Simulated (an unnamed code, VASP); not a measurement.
Two plane-wave programs on Si

```
CELL_PARAMETERS angstrom
3.83834 0.00000 0.00000
-1.91917 3.32410 0.00000
0.00000 0.00000 31.41172
ATOMIC_POSITIONS crystal
Si 0.00000 0.00000 0.00029
Si 0.00000 0.00000 0.07512
Si 0.33333 0.66667 0.10011
Si 0.33333 0.66667 0.17500
Si 0.66667 0.33333 0.20000
Si 0.66667 0.33333 0.27489
Si 0.00000 0.00000 0.29988
Si 0.00000 0.00000 0.37471
Si 0.33333 0.66667 0.39977
Si 0.33333 0.66667 0.47523
Si 0.00000 0.00000 0.50029
Si 0.00000 0.00000 0.57512
Si 0.66667 0.33333 0.60011
Si 0.66667 0.33333 0.67500
Si 0.33333 0.66667 0.70000
Si 0.33333 0.66667 0.77489
Si 0.00000 0.00000 0.79988
Si 0.00000 0.00000 0.87471
Si 0.66667 0.33333 0.89977
Si 0.66667 0.33333 0.97523
```

Alike in both runs: functional PBEsol; k mesh 12 × 12 × 2; occupations gaussian, width 0.01 eV; no spin polarisation.

The unnamed code relaxed the structure, and its values are those at the end. VASP's run is a single point on that final structure, the one shown.

|  | VASP | unnamed code |
| --- | --- | --- |
| version | VASP 6.6.1 | unnamed code |
| potentials or method | VASP PAW PBE potentials, release 64 (Si) | scalar-relativistic, plane waves, PAW |
| plane-wave cutoff (eV) | 520 | 420 |
| valence electrons in the cell | 80 | 80 |

|  | VASP | unnamed code | unnamed code less VASP |
| --- | --- | --- | --- |
| gap on the k mesh at the Fermi level (eV) | 0.47 | 0.48 | +0.005 |
| least direct gap on the mesh (eV) | 1.33 | 1.33 | -0.002 |
| pressure (GPa) | 0.1 | 0.0 | -0.12 |

VASP's potentials were made for PBE, not for PBEsol. With one functional, cell and mesh, what is left measures potentials, basis and numerics.

Time and hardware:

- unnamed code: 12 min of wall time on 1 thread of an Intel Xeon at 2.5 GHz (Skylake/Cascade Lake), started by `dft run input.yaml --threads 1 --pin off --max-ram 2560MiB --backend cpu --events-out ev --progress --plain --runs-dir out`.

Each run was timed once on a host shared with other jobs, which can slow it. The unnamed code's time covers its whole relaxation, of 5 steps. The unnamed code was a development build.
